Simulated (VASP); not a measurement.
# CoO (Fm-3m) in VASP: notebook

Runs on CoO. Level: PBE. Tasks: single point.

All numbers are computed with VASP 6.6.1; they aren't measurements. Logs are shortened: lines on timing, memory, paths and dates and some standing lists are left out, and cuts for length are marked.

### 1 The cell of the first run

The structure is cubic, space group Fm-3m (No. 225). The conventional cell has a = 4.046 Å, b = 4.046 Å, c = 4.046 Å, α = 90.00°, β = 90.00°, γ = 90.00°. Co (site symmetry m-3m) has 6 O at 2.02 Å within 2.7 Å. O (site symmetry m-3m) has 6 Co at 2.02 Å within 2.7 Å.

### 2 Single point, PBE (volume scaled by 0.960)

File INCAR:

```
PREC     = Accurate       # precision mode
ENCUT    = 520            # plane-wave cutoff, eV
EDIFF    = 1E-7           # SCF threshold, eV
ISMEAR   = 0              # smearing method
SIGMA    = 0.05           # smearing width, eV
LREAL    = False          # projectors in reciprocal space
LASPH    = True           # aspherical terms in the spheres
NELM     = 80             # most SCF steps
ALGO     = Normal         # electronic algorithm
ISIF     = 2              # what is computed and relaxed
LWAVE    = False          # write WAVECAR
LCHARG   = False          # write CHGCAR
GGA      = PE             # functional
NBANDS   = 14             # bands
```

File KPOINTS:

```
Automatic mesh
0
Gamma
  14 14 14
```

File POSCAR:

```
CoO
1.0
    0.0000000000      2.0231768852      2.0231768852
    2.0231768852      0.0000000000      2.0231768852
    2.0231768852      2.0231768852      0.0000000000
Co O
1 1
Direct
    0.0000000000      0.0000000000      0.0000000000
    0.5000000000      0.5000000000      0.5000000000
```

Potentials or basis: VASP PAW PBE potentials, release 64 (Co, O).

Started as:

```console
$ cat potpaw_PBE.64/Co/POTCAR potpaw_PBE.64/O/POTCAR > POTCAR
$ mpirun -np 1 vasp_std > vasp.out
```

OUTCAR:

```text
PREC = Accurate
   ENCUT = 520
   EDIFF = 1E-7
   ISMEAR = 0
   LREAL = False
   LASPH = True
   NELM = 80
   ISIF = 2
   GGA = PE

 ion  position               nearest neighbor table
   1  0.000  0.000  0.000-   2 2.02   2 2.02   2 2.02   2 2.02   2 2.02   2 2.02
   2  0.500  0.500  0.500-   1 2.02   1 2.02   1 2.02   1 2.02   1 2.02   1 2.02

  LATTYP: Found a face centered cubic cell.
 ALAT       =     4.0463537704

  Lattice vectors:

 A1 = (   0.0000000000,   2.0231768852,   2.0231768852)
 A2 = (   2.0231768852,   0.0000000000,   2.0231768852)
 A3 = (   2.0231768852,   2.0231768852,   0.0000000000)

Analysis of symmetry for initial positions (statically):
=====================================================================
 Subroutine PRICEL returns:
 Original cell was already a primitive cell.

 Routine SETGRP: Setting up the symmetry group for a
 face centered cubic supercell.

 Subroutine GETGRP returns: Found 48 space group operations
[... 9 lines left out ...]

 Routine SETGRP: Setting up the symmetry group for a
 face centered cubic supercell.

 Subroutine GETGRP returns: Found 48 space group operations
[... 11 lines left out ...]
                                     Primitive cell

  volume of cell :      16.5627

  direct lattice vectors                    reciprocal lattice vectors
     0.000000000  2.023176885  2.023176885    -0.247136078  0.247136078  0.247136078
     2.023176885  0.000000000  2.023176885     0.247136078 -0.247136078  0.247136078
     2.023176885  2.023176885  0.000000000     0.247136078  0.247136078 -0.247136078

  length of vectors
     2.861204190  2.861204190  2.861204190     0.428052243  0.428052243  0.428052243

  position of ions in fractional coordinates (direct lattice)
     0.000000000  0.000000000  0.000000000
     0.500000000  0.500000000  0.500000000

  ion indices of the primitive-cell ions
   primitive index   ion index
                 1           1
                 2           2

----------------------------------------------------------------------------------------

 KPOINTS: Automatic mesh

Automatic generation of k-mesh.
 Grid dimensions read from file:
 generate k-points for:   14   14   14

 Generating k-lattice:

  Cartesian coordinates                     Fractional coordinates (reciprocal lattice)
    -0.017652577  0.017652577  0.017652577     0.071428571  0.000000000  0.000000000
     0.017652577 -0.017652577  0.017652577     0.000000000  0.071428571  0.000000000
     0.017652577  0.017652577 -0.017652577     0.000000000  0.000000000  0.071428571

  Length of vectors
     0.030575160  0.030575160  0.030575160

  Shift w.r.t. Gamma in fractional coordinates (k-lattice)
     0.000000000  0.000000000  0.000000000

 Subroutine IBZKPT returns following result:
 ===========================================

 Found    104 irreducible k-points:

 Following reciprocal coordinates:
            Coordinates               Weight
  0.000000  0.000000  0.000000      1.000000
  0.071429  0.000000  0.000000      8.000000
  0.142857  0.000000  0.000000      8.000000
  0.214286  0.000000  0.000000      8.000000
  0.285714  0.000000  0.000000      8.000000
  0.357143  0.000000  0.000000      8.000000
[... 16 lines left out ...]
  0.214286  0.142857  0.000000     24.000000
  0.285714  0.142857  0.000000     24.000000
 [... further k-points ...]
   k-points           NKPTS =    104   k-points in BZ     NKDIM =    104   number of bands    NBANDS=     14
   number of dos      NEDOS =    301   number of ions     NIONS =      2
   total plane-waves  NPLWV =  13824
   dimension x,y,z NGX =    24 NGY =   24 NGZ =   24
   dimension x,y,z NGXF=    48 NGYF=   48 NGZF=   48
   ions per type =               1   1
   NGX,Y,Z   is equivalent  to a cutoff of  13.94, 13.94, 13.94 a.u.
   NGXF,Y,Z  is equivalent  to a cutoff of  27.89, 27.89, 27.89 a.u.
 SYSTEM =  unknown system
   PREC   = accura    normal or accurate (medium, high low for compatibility)
   ISTART =      0    job   : 0-new  1-cont  2-samecut
   ICHARG =      2    charge: 1-file 2-atom 10-const
   ISPIN  =      1    spin polarized calculation?
   LNONCOLLINEAR =      F non collinear calculations
   LSORBIT =      F    spin-orbit coupling
   LASPH  =      T    aspherical Exc in radial PAW
   ENCUT  =  520.0 eV  38.22 Ry    6.18 a.u.   5.32  5.32  5.32*2*pi/ulx,y,z
   NELM   =     80;   NELMIN=  2; NELMDL= -5     # of ELM steps
   EDIFF  = 0.1E-06   stopping-criterion for ELM
   LREAL  =      F    real-space projection
   EDIFFG = 0.1E-05   stopping-criterion for IOM
   NSW    =      0    number of steps for IOM
   IBRION =     -1    ionic relax: 0-MD 1-quasi-New 2-CG
   NFREE  =      0    steps in history (QN), initial steepest desc. (CG)
   ISIF   =      2    stress and relaxation
   ISYM   =      2    0-nonsym 1-usesym 2-fastsym
   POTIM  = 0.5000    time-step for ionic-motion
   TEBEG  =    0.0;   TEEND  =   0.0 temperature during run
   PSTRESS=    0.0 pullay stress
   NELECT =      15.0000    total number of electrons
   NUPDOWN=      -1.0000    fix difference up-down
   EMIN   =  10.00;   EMAX   =-10.00  energy-range for DOS
   EFERMI =   0.00;   METHOD = LEGACY
   ISMEAR =     0;   SIGMA  =   0.05  broadening in eV -4-tet -1-fermi 0-gaus
   EFERMI_NEDOS =   21; number of points for ismear=-14 and -15
   IALGO  =     38    algorithm
   IMIX   =      4    mixing-type and parameters
     AMIX     =   0.40;   BMIX     =  1.00
     AMIX_MAG =   1.60;   BMIX_MAG =  1.00
  volume/ion in A,a.u.               =       8.28        55.89
  Fermi-wavevector in a.u.,A,eV,Ry     =   1.583901  2.993139 34.133517  2.508743
  Thomas-Fermi vector in A             =   2.683601
   LORBIT       =      0    0 simple, 1 ext, 2 COOP (PROOUT), +10 PAW based schemes
   GGA     = PE    functional components
   LHFCALC =     F    Hartree Fock is set to
   AEXX    =    0.0000 exact exchange contribution
   IVDW    =     0    specifies the selected vdW correction
   LEPSILON=     F    determine dielectric tensor
   LRPA    =     F    only Hartree local field effects (RPA)
 non-spin polarized calculation
 Gauss-broadening in eV      SIGMA  =   0.05
  energy-cutoff  :      520.00
  volume of cell :       16.56
 maximum number of plane-waves:       459
 NGX is ok and might be reduce to    24
   NGX = 11   NGY = 11   NGZ = 11

 number of electron      15.0000000 magnetization

 Free energy of the ion-electron system (eV)
  ---------------------------------------------------
  ext. energy  EPLUGINS =         0.00000000
  ---------------------------------------------------
  free energy    TOTEN  =       -12.69579420 eV

  energy without entropy =      -12.69352003  energy(sigma->0) =      -12.69465711

 E-fermi :  10.1418     XC(G=0): -13.3307

 val. band max:       10.1415727792   @ k =   0.5000   0.4286   0.0000
 cond. band min:      10.1487862742   @ k =  -0.4286   0.5000   0.0714
 fundamental gap:      0.0072134950
 Fermi energy:        10.1418091472

 k-point     1 :       0.0000    0.0000    0.0000
  band No.  band energies     occupation
      1     -11.7253      2.00000
      2       6.0877      2.00000
      3       6.0877      2.00000
      4       6.0877      2.00000
      5       8.2549      2.00000
      6       8.2549      2.00000
      7       8.2550      2.00000
      8       8.7566      2.00000
      9       8.7567      2.00000
     10      12.2717      0.00000
     11      27.5748      0.00000
     12      29.9945      0.00000
     13      29.9945      0.00000
     14      29.9945      0.00000

 k-point     2 :       0.0714    0.0000    0.0000
  band No.  band energies     occupation
      1     -11.6579      2.00000
      2       5.6444      2.00000
      3       5.8441      2.00000
      4       5.8441      2.00000
      5       8.3273      2.00000
      6       8.3273      2.00000
      7       8.3789      2.00000
      8       9.0138      2.00000
      9       9.0139      2.00000
     10      12.6101      0.00000
     11      26.7595      0.00000
     12      29.8658      0.00000
     13      29.8658      0.00000
     14      30.4639      0.00000

 k-point     3 :       0.1429    0.0000    0.0000
  band No.  band energies     occupation
      1     -11.4645      2.00000
      2       4.6519      2.00000
      3       5.3233      2.00000
      4       5.3233      2.00000
      5       8.4899      2.00000
      6       8.4899      2.00000
      7       8.5995      2.00000
      8       9.6173      2.00000
      9       9.6174      2.00000
     10      13.4378      0.00000
     11      25.2313      0.00000
     12      29.3065      0.00000
     13      29.3065      0.00000
     14      31.1226      0.00000

 k-point     4 :       0.2143    0.0000    0.0000
  band No.  band energies     occupation
      1     -11.1693      2.00000
      2       3.5028      2.00000
      3       4.7664      2.00000
      4       4.7664      2.00000
      5       8.7127      2.00000
      6       8.7127      2.00000
      7       8.8435      2.00000
      8      10.3184      0.00000
      9      10.3185      0.00000
     10      14.4172      0.00000
     11      23.6662      0.00000
     12      28.2364      0.00000
     13      28.2364      0.00000
     14      31.6707      0.00000

 k-point     5 :       0.2857    0.0000    0.0000
  band No.  band energies     occupation
      1     -10.8161      2.00000
      2       2.4043      2.00000
      3       4.2789      2.00000
      4       4.2789      2.00000
      5       8.9650      2.00000
      6       8.9650      2.00000
      7       9.1271      2.00000
      8      10.9816      0.00000
      9      10.9817      0.00000
     10      15.2548      0.00000
     11      22.3681      0.00000
[... 276 lines left out ...]
 k-point    22 :       0.1429    0.1429    0.0000
  band No.  band energies     occupation
      1     -11.3902      2.00000
      2       4.0726      2.00000
      3       5.5386      2.00000
      4       5.5386      2.00000
      5       7.9754      2.00000
      6       8.8583      2.00000
      7       8.9520      2.00000
      8       8.9521      2.00000
      9       9.8358      2.00000
     10      14.0041      0.00000
     11      25.5255      0.00000
     12      28.5931      0.00000
     13      28.5931      0.00000
     14      29.1891      0.00000

 k-point    23 :       0.2143    0.1429    0.0000
  band No.  band energies     occupation
      1     -11.1859      2.00000
      2       3.4208      2.00000
      3       5.1365      2.00000
      4       5.2317      2.00000
      5       7.9681      2.00000
      6       8.9313      2.00000
      7       9.1724      2.00000
      8       9.3577      2.00000
      9      10.2055      0.07142
     10      14.8386      0.00000
     11      24.6197      0.00000
     12      27.1764      0.00000
     13      28.0973      0.00000
     14      29.1033      0.00000

 k-point    24 :       0.2857    0.1429    0.0000
  band No.  band energies     occupation
      1     -10.9034      2.00000
      2       2.7310      2.00000
      3       4.5223      2.00000
      4       4.7956      2.00000
      5       8.1396      2.00000
      6       9.1258      2.00000
      7       9.3706      2.00000
      8       9.8803      2.00000
      9      10.7206      0.00000
     10      15.7083      0.00000
     11      23.3140      0.00000
     12      25.7893      0.00000
     13      27.4466      0.00000
     14      29.9241      0.00000

 [... further k-points ...]

------------------------ aborting loop because EDIFF is reached ----------------------------------------

  FORCE on cell =-STRESS in cart. coord.  units (eV):
  Direction    XX          YY          ZZ          XY          YZ          ZX
  --------------------------------------------------------------------------------------
  -------------------------------------------------------------------------------------
  Total        1.0633149      1.0633149      1.0633149      0.0000000      0.0000000      0.0000000
  in kB      102.8586790    102.8586790    102.8586790      0.0000000      0.0000000      0.0000000
  external PRESSURE =     102.8586790 kB  Pullay stress =       0.0000000 kB

 VOLUME and BASIS-vectors are now :
 -----------------------------------------------------------------------------
  energy-cutoff  :      520.00
  volume of cell :       16.56
      direct lattice vectors                 reciprocal lattice vectors
     0.000000000  2.023176885  2.023176885    -0.247136078  0.247136078  0.247136078
     2.023176885  0.000000000  2.023176885     0.247136078 -0.247136078  0.247136078
     2.023176885  2.023176885  0.000000000     0.247136078  0.247136078 -0.247136078

 POSITION                                       TOTAL-FORCE (eV/Angst)
 -----------------------------------------------------------------------------------
      0.00000      0.00000      0.00000        -0.000000     -0.000000     -0.000000
      2.02318      2.02318      2.02318         0.000000      0.000000      0.000000
 -----------------------------------------------------------------------------------
    total drift:                                0.000000     -0.000000     -0.000000

  FREE ENERGIE OF THE ION-ELECTRON SYSTEM (eV)
  ---------------------------------------------------
  free  energy   TOTEN  =       -12.6957942000 eV

  energy  without entropy=      -12.6935200261  energy(sigma->0) =      -12.69465711
```

It took 16 s on 1 thread of Intel Xeon Platinum 8488C (Sapphire Rapids), shared host; peak memory 0.16 GiB.

What came out:

```
Free energy : -12.6958 eV
Pressure    : 10.3 GPa
```

Caveat: an odd number of electrons without spin polarisation forces a metal; a magnetic or distorted state may lie lower; the run has no spin polarisation; semilocal functionals often make such compounds metallic where correlation or magnetic order opens a gap, which also shifts bond lengths.

[end of part 1 of 2]
